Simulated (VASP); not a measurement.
Wanted: the native input for a VASP 6.6.1 run.

```yaml
Task: relaxation of cell and atoms
Functional: PBE
Potentials_or_basis: VASP PAW PBE potentials, release 64 (Ta_pv, Al, Sn_d)
Cutoff: 600 eV
k_mesh: 10 × 10 × 6
Occupations: gaussian, width 0.1 eV
Spin: no spin polarisation
Dipole_correction: no
Further_INCAR_settings: ALGO = Fast; EDIFF = 1e-07; IBRION = 2; EDIFFG = -0.01; NSW = 100; ISIF = 3
```

The structure of Ta2Al3Sn lies in POSCAR:

```
Ta2Al3Sn
1.0
    3.8994502985      0.0000000000      0.0000000000
    0.0000000000      3.8994502985      0.0000000000
    0.0000000000      0.0000000000      7.2120458356
Ta Al Sn
2 3 1
Direct
    0.5000000000      0.0000000000      0.3068038739
    0.0000000000      0.5000000000      0.6931961261
    0.0000000000      0.0000000000      0.0000000000
    0.5000000000      0.0000000000      0.6794703851
    0.0000000000      0.5000000000      0.3205296149
    0.5000000000      0.5000000000      0.0000000000
```

The cell was generated, and may not be a known phase.

One way to write it, as run:

INCAR

```
ALGO = Fast
EDIFF = 1E-7
EDIFFG = -0.01
ENCUT = 600
GGA = PE
IBRION = 2
ISIF = 3
ISMEAR = 0
LASPH = True
LCHARG = False
LREAL = False
LWAVE = False
NELM = 100
NSW = 100
PREC = Accurate
SIGMA = 0.1
```

KPOINTS

```
k-points
0
Gamma
  10 10 6
```

Potentials or basis: VASP PAW PBE potentials, release 64 (Ta_pv, Al, Sn_d).

Run with:

```bash
$ cat potpaw_PBE.64/Ta_pv/POTCAR potpaw_PBE.64/Al/POTCAR potpaw_PBE.64/Sn_d/POTCAR > POTCAR
$ mpirun -np 1 vasp_std > vasp.out
```

Results of the run:

The relaxed volume is 18.19 Å³/atom. The relaxed cell is a = 3.901 Å, b = 3.901 Å, c = 7.174 Å, α = 90.00°, β = 90.00°, γ = 90.00°. The space group after relaxing (to 0.1 Å) is P-4m2 (No. 115). The energy gained by relaxing is 1.0 meV/atom and the ionic steps are 8. The pressure after relaxing is 0.0 GPa and the largest force after relaxing is 0.004 eV/Å. The band gap on the k mesh is zero (an odd number of electrons rules out a gap without spin polarisation).

Caveat: spin-orbit coupling is left out, which moves the levels of the heavy elements.

Wall time 24 min on 1 thread of Intel(R) Xeon(R) Platinum 8259CL CPU @ 2.50GHz (Skylake/Cascade Lake), on a shared host, peak memory 0.48 GiB.
